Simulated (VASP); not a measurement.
# CdS (I-4m2) in VASP: a series of runs

The runs below take CdS through relaxation of the atoms, with PBE.

Program: VASP 6.6.1. These are calculated values, not measurements. Logs are shortened: lines on timing, memory, paths and dates and some standing lists are left out, and cuts for length are marked.

**1. The cell of the first run**

Symmetry: I-4m2, No. 119, tetragonal system. Conventional cell: a = 4.233 Å, b = 4.233 Å, c = 5.871 Å, α = 90.00°, β = 90.00°, γ = 90.00°. Cd (site symmetry -4m2) has 4 S at 2.58 Å within 3.4 Å. Within 3.4 Å of S (site symmetry -4m2) lie 4 Cd at 2.58 Å.

**2. Relaxation of the atoms, PBE (strained cell)**

File INCAR:

```
SYSTEM = CdS
  PREC = Accurate
  ENCUT = 450
  EDIFF = 1E-7
  ISMEAR = 0
  SIGMA = 0.02
  LREAL = .FALSE.
  LASPH = .TRUE.
  NELM = 120
  ALGO = Normal
  ISIF = 2
  LWAVE = .FALSE.
  LCHARG = .FALSE.
  GGA = PE
  IBRION = 2
  NSW = 60
  EDIFFG = -0.002
  GGA_COMPAT = .FALSE.
  NELMIN = 4
```

File KPOINTS:

```
regular mesh
0
G
  8 8 8
  0 0 0
```

File POSCAR:

```
CdS
1.0
    0.0000000000      2.9930180601      2.9356813762
    2.9930180601      0.0000000000      2.9356813762
    2.9930180601      2.9930180601      0.0000000000
Cd S
1 1
Direct
    0.0000000000      0.0000000000      0.0000000000
    0.2500000000      0.2500000000      0.2500000000
```

Potentials or basis: VASP PAW PBE potentials, release 64 (Cd, S).

Command:

```console
$ cat potpaw_PBE.64/Cd/POTCAR potpaw_PBE.64/S/POTCAR > POTCAR
$ mpirun -np 1 vasp_std > vasp.out
```

OUTCAR:

```text
SYSTEM = CdS
   PREC = Accurate
   ENCUT = 450
   EDIFF = 1E-7
   ISMEAR = 0
   LREAL = .FALSE.
   LASPH = .TRUE.
   NELM = 120
   ISIF = 2
   GGA = PE
   IBRION = 2
   NSW = 60
   EDIFFG = -0.002
   NELMIN = 4

 ion  position               nearest neighbor table
   1  0.000  0.000  0.000-   2 2.58   2 2.58   2 2.58   2 2.58
   2  0.250  0.250  0.250-   1 2.58   1 2.58   1 2.58   1 2.58

  LATTYP: Found a body centered tetragonal cell.
 ALAT       =     4.2327667330
 C/A-ratio  =     1.3871217392

  Lattice vectors:

 A1 = (   0.0000000000,  -2.9930180601,  -2.9356813762)
 A2 = (   0.0000000000,   2.9930180601,  -2.9356813762)
 A3 = (   2.9930180601,   0.0000000000,   2.9356813762)

Analysis of symmetry for initial positions (statically):
=====================================================================
 Subroutine PRICEL returns:
 Original cell was already a primitive cell.

 Routine SETGRP: Setting up the symmetry group for a
 body centered tetragonal supercell.

 Subroutine GETGRP returns: Found  8 space group operations
 (whereof  8 operations were pure point group operations)
 out of a pool of 16 trial point group operations.

The static configuration has the point symmetry D_2d.

Analysis of symmetry for dynamics (positions and initial velocities):
=====================================================================
 Subroutine PRICEL returns:
 Original cell was already a primitive cell.

 Routine SETGRP: Setting up the symmetry group for a
 body centered tetragonal supercell.

 Subroutine GETGRP returns: Found  8 space group operations
 (whereof  8 operations were pure point group operations)
 out of a pool of 16 trial point group operations.

The dynamic configuration has the point symmetry D_2d.

 Subroutine INISYM returns: Found  8 space group operations
 (whereof  8 operations are pure point group operations),
 and found     1 'primitive' translations

----------------------------------------------------------------------------------------

                                     Primitive cell

  volume of cell :      52.5966

  direct lattice vectors                    reciprocal lattice vectors
     0.000000000  2.993018060  2.935681376    -0.167055457  0.167055457  0.170318211
     2.993018060  0.000000000  2.935681376     0.167055457 -0.167055457  0.170318211
     2.993018060  2.993018060  0.000000000     0.167055457  0.167055457 -0.170318211

  length of vectors
     4.192419618  4.192419618  4.232766733     0.291244475  0.291244475  0.291244475

  position of ions in fractional coordinates (direct lattice)
     0.000000000  0.000000000  0.000000000
     0.250000000  0.250000000  0.250000000

  ion indices of the primitive-cell ions
   primitive index   ion index
                 1           1
                 2           2

----------------------------------------------------------------------------------------

 KPOINTS: regular mesh

Automatic generation of k-mesh.
 Grid dimensions read from file:
 generate k-points for:    8    8    8

 Generating k-lattice:

  Cartesian coordinates                     Fractional coordinates (reciprocal lattice)
    -0.020881932  0.020881932  0.021289776     0.125000000  0.000000000  0.000000000
     0.020881932 -0.020881932  0.021289776     0.000000000  0.125000000  0.000000000
     0.020881932  0.020881932 -0.021289776    -0.000000000 -0.000000000  0.125000000

  Length of vectors
     0.036405559  0.036405559  0.036405559

  Shift w.r.t. Gamma in fractional coordinates (k-lattice)
     0.000000000  0.000000000  0.000000000

 Subroutine IBZKPT returns following result:
 ===========================================

 Found     59 irreducible k-points:

 Following reciprocal coordinates:
            Coordinates               Weight
  0.000000  0.000000  0.000000      1.000000
  0.125000 -0.000000  0.000000      8.000000
  0.250000 -0.000000  0.000000      8.000000
  0.375000 -0.000000  0.000000      8.000000
  0.500000 -0.000000  0.000000      4.000000
  0.125000  0.125000  0.000000      2.000000
[... 16 lines left out ...]
  0.250000  0.000000  0.125000     16.000000
  0.375000 -0.000000  0.125000     16.000000
 [... further k-points ...]
   k-points           NKPTS =     59   k-points in BZ     NKDIM =     59   number of bands    NBANDS=     13
   number of dos      NEDOS =    301   number of ions     NIONS =      2
   total plane-waves  NPLWV =  27000
   dimension x,y,z NGX =    30 NGY =   30 NGZ =   30
   dimension x,y,z NGXF=    60 NGYF=   60 NGZF=   60
   ions per type =               1   1
   NGX,Y,Z   is equivalent  to a cutoff of  11.90, 11.90, 11.78 a.u.
   NGXF,Y,Z  is equivalent  to a cutoff of  23.79, 23.79, 23.57 a.u.
 SYSTEM =  CdS
   PREC   = accura    normal or accurate (medium, high low for compatibility)
   ISTART =      0    job   : 0-new  1-cont  2-samecut
   ICHARG =      2    charge: 1-file 2-atom 10-const
   ISPIN  =      1    spin polarized calculation?
   LNONCOLLINEAR =      F non collinear calculations
   LSORBIT =      F    spin-orbit coupling
   LASPH  =      T    aspherical Exc in radial PAW
   ENCUT  =  450.0 eV  33.07 Ry    5.75 a.u.   7.25  7.25  7.32*2*pi/ulx,y,z
   NELM   =    120;   NELMIN=  4; NELMDL= -5     # of ELM steps
   EDIFF  = 0.1E-06   stopping-criterion for ELM
   LREAL  =      F    real-space projection
   EDIFFG = -.2E-02   stopping-criterion for IOM
   NSW    =     60    number of steps for IOM
   IBRION =      2    ionic relax: 0-MD 1-quasi-New 2-CG
   NFREE  =      1    steps in history (QN), initial steepest desc. (CG)
   ISIF   =      2    stress and relaxation
   ISYM   =      2    0-nonsym 1-usesym 2-fastsym
   POTIM  = 0.5000    time-step for ionic-motion
   TEBEG  =    0.0;   TEEND  =   0.0 temperature during run
   PSTRESS=    0.0 pullay stress
   NELECT =      18.0000    total number of electrons
   NUPDOWN=      -1.0000    fix difference up-down
   EMIN   =  10.00;   EMAX   =-10.00  energy-range for DOS
   EFERMI =   0.00;   METHOD = LEGACY
   ISMEAR =     0;   SIGMA  =   0.02  broadening in eV -4-tet -1-fermi 0-gaus
   EFERMI_NEDOS =   21; number of points for ismear=-14 and -15
   IALGO  =     38    algorithm
   IMIX   =      4    mixing-type and parameters
     AMIX     =   0.40;   BMIX     =  1.00
     AMIX_MAG =   1.60;   BMIX_MAG =  1.00
  volume/ion in A,a.u.               =      26.30       177.47
  Fermi-wavevector in a.u.,A,eV,Ry     =   1.145108  2.163940 17.840945  1.311272
  Thomas-Fermi vector in A             =   2.281798
   LORBIT       =      0    0 simple, 1 ext, 2 COOP (PROOUT), +10 PAW based schemes
   GGA     = PE    functional components
   LHFCALC =     F    Hartree Fock is set to
   AEXX    =    0.0000 exact exchange contribution
   IVDW    =     0    specifies the selected vdW correction
   LEPSILON=     F    determine dielectric tensor
   LRPA    =     F    only Hartree local field effects (RPA)
 conjugate gradient relaxation of ions
 non-spin polarized calculation
 Gauss-broadening in eV      SIGMA  =   0.02
  energy-cutoff  :      450.00
  volume of cell :       52.60
 maximum number of plane-waves:      1170
 NGX is ok and might be reduce to    30

 number of electron      17.9999993 magnetization

 Free energy of the ion-electron system (eV)
  ---------------------------------------------------
  ext. energy  EPLUGINS =         0.00000000
  ---------------------------------------------------
  free energy    TOTEN  =        -6.14563282 eV

  energy without entropy =       -6.14563282  energy(sigma->0) =       -6.14563282

 E-fermi :   1.0105     XC(G=0):  -8.8796

 val. band max:        0.8682509260   @ k =   0.0000   0.0000   0.0000
 cond. band min:       1.8511314191   @ k =   0.0000   0.0000   0.0000
 fundamental gap:      0.9828804931
 Fermi energy:         1.0105007299

 k-point     1 :       0.0000    0.0000    0.0000
  band No.  band energies     occupation
      1     -11.1958      2.00000
      2      -6.7070      2.00000
      3      -6.7070      2.00000
      4      -6.6966      2.00000
      5      -6.3025      2.00000
      6      -6.2970      2.00000
      7       0.8152      2.00000
      8       0.8152      2.00000
      9       0.8683      2.00000
     10       1.8511      0.00000
     11       7.3844      0.00000
     12       7.3852      0.00000
     13       7.3852      0.00000

 k-point     2 :       0.1250   -0.0000    0.0000
  band No.  band energies     occupation
      1     -11.1413      2.00000
      2      -6.6879      2.00000
      3      -6.6816      2.00000
      4      -6.6518      2.00000
      5      -6.3027      2.00000
      6      -6.2985      2.00000
      7      -0.1572      2.00000
      8       0.7037      2.00000
      9       0.7453      2.00000
     10       2.6864      0.00000
     11       7.1073      0.00000
     12       7.5621      0.00000
     13       7.5786      0.00000

 k-point     3 :       0.2500   -0.0000    0.0000
  band No.  band energies     occupation
      1     -11.0091      2.00000
      2      -6.6469      2.00000
      3      -6.6388      2.00000
      4      -6.4765      2.00000
      5      -6.2959      2.00000
      6      -6.2956      2.00000
      7      -1.5261      2.00000
      8       0.4518      2.00000
      9       0.5065      2.00000
     10       3.4851      0.00000
     11       7.0579      0.00000
     12       7.8216      0.00000
     13       7.8985      0.00000
[... 305 lines left out ...]
 k-point    23 :       0.2500    0.0000    0.1250
  band No.  band energies     occupation
      1     -11.0184      2.00000
      2      -6.6402      2.00000
      3      -6.6186      2.00000
      4      -6.5335      2.00000
      5      -6.3167      2.00000
      6      -6.2783      2.00000
      7      -1.1887      2.00000
      8       0.2595      2.00000
      9       0.3141      2.00000
     10       3.7569      0.00000
     11       6.4480      0.00000
     12       7.9830      0.00000
     13       8.2396      0.00000

 k-point    24 :       0.3750   -0.0000    0.1250
  band No.  band energies     occupation
      1     -10.8869      2.00000
      2      -6.6089      2.00000
      3      -6.5808      2.00000
      4      -6.3504      2.00000
      5      -6.2684      2.00000
      6      -6.2147      2.00000
      7      -2.3311      2.00000
      8      -0.0371      2.00000
      9       0.0623      2.00000
     10       4.2215      0.00000
     11       6.8246      0.00000
     12       7.8673      0.00000
     13       8.3696      0.00000

 [... further k-points ...]

------------------------ aborting loop because EDIFF is reached ----------------------------------------

  FORCE on cell =-STRESS in cart. coord.  units (eV):
  Direction    XX          YY          ZZ          XY          YZ          ZX
  --------------------------------------------------------------------------------------
  -------------------------------------------------------------------------------------
  Total       -0.1760506     -0.1760506     -0.0547300      0.0000000      0.0000000      0.0000000
  in kB       -5.3627869     -5.3627869     -1.6671647      0.0000000      0.0000000      0.0000000
  external PRESSURE =      -4.1309128 kB  Pullay stress =       0.0000000 kB

 VOLUME and BASIS-vectors are now :
 -----------------------------------------------------------------------------
  energy-cutoff  :      450.00
  volume of cell :       52.60
      direct lattice vectors                 reciprocal lattice vectors
     0.000000000  2.993018060  2.935681376    -0.167055457  0.167055457  0.170318211
     2.993018060  0.000000000  2.935681376     0.167055457 -0.167055457  0.170318211
     2.993018060  2.993018060  0.000000000     0.167055457  0.167055457 -0.170318211

 POSITION                                       TOTAL-FORCE (eV/Angst)
 -----------------------------------------------------------------------------------
      0.00000      0.00000      0.00000         0.000000      0.000000      0.000000
      1.49651      1.49651      1.46784        -0.000000     -0.000000      0.000000
 -----------------------------------------------------------------------------------
    total drift:                               -0.000000     -0.000000     -0.000000

  FREE ENERGIE OF THE ION-ELECTRON SYSTEM (eV)
  ---------------------------------------------------
  free  energy   TOTEN  =        -6.1456328171 eV

  energy  without entropy=       -6.1456328171  energy(sigma->0) =       -6.14563282

 reached required accuracy - stopping structural energy minimisation
```

Run time: 75 s. Hardware: 1 thread of AMD EPYC 7R13, shared host; peak memory 0.15 GiB.

Results:

| Quantity | Value |
| --- | --- |
| Free energy | -6.1456 eV |
| Pressure after relaxing | -0.4 GPa |
| Band gap on the k mesh | 0.98 eV |

Final structure:
```
Cd S
1.0
     0.00000    2.99302    2.93568
     2.99302    0.00000    2.93568
     2.99302    2.99302    0.00000
Cd S
1 1
Cartesian
  0.0000 0.0000 0.0000
  1.4965 1.4965 1.4678
```

Caveat: the cell differs from its parent crystal (strained cell).

**3. Relaxation of the atoms, PBE (strained cell)**

File INCAR:

```
PREC = Accurate
ENCUT = 450
EDIFF = 1E-7
ISMEAR = 0
SIGMA = 0.02
LREAL = F
LASPH = T
NELM = 120
ALGO = Normal
ISIF = 2
LWAVE = F
LCHARG = F
GGA = PE
IBRION = 2
NSW = 60
EDIFFG = -0.002
GGA_COMPAT = F
NELMIN = 4
```

File KPOINTS:

```
Automatic mesh
0
Gamma
  8 8 8
```

File POSCAR:

```
CdS
1.0
    0.0000000000      2.9930180601      2.9456039126
    2.9930180601      0.0000000000      2.9456039126
    2.9930180601      2.9930180601      0.0000000000
Cd S
1 1
Direct
    0.0000000000      0.0000000000      0.0000000000
    0.2500000000      0.2500000000      0.2500000000
```

Potentials or basis: VASP PAW PBE potentials, release 64 (Cd, S).

Command:

```console
$ cat potpaw_PBE.64/Cd/POTCAR potpaw_PBE.64/S/POTCAR > POTCAR
$ mpirun -np 1 vasp_std > vasp.out
```

Run time: 53 s. Hardware: 1 thread of Oxide Virtual Turin-like, shared host; peak memory 0.15 GiB.

Results (log left out):

```
Free energy             : -6.1455 eV
Pressure after relaxing : -0.6 GPa
Band gap on the k mesh  : 0.98 eV
```

Stress tensor (GPa, compression positive):
```
-0.69  0.00  0.00
 0.00 -0.69  0.00
 0.00  0.00 -0.38
```

Final structure:
```
Cd S
1.0
     0.00000    2.99302    2.94560
     2.99302    0.00000    2.94560
     2.99302    2.99302    0.00000
Cd S
1 1
Direct
  0.00000 0.00000 0.00000
  0.25000 0.25000 0.25000
```

Levels at points of the mesh, in eV from the valence-band top:
```csv
k point,band 7,band 8,band 9,band 10,band 11,band 12
"(0.00, 0.00, 0.00)",-0.04,-0.04,0.00,0.98,6.52,6.52
"(0.50, 0.00, 0.00)",-4.07,-0.73,-0.67,2.88,6.91,7.03
"(0.50, 0.50, 0.00)",-3.66,-1.74,-1.74,3.59,4.14,9.05
"(0.50, 0.00, 0.50)",-3.75,-1.69,-1.67,3.64,4.27,8.90
```

Caveat: the cell differs from its parent crystal (strained cell).
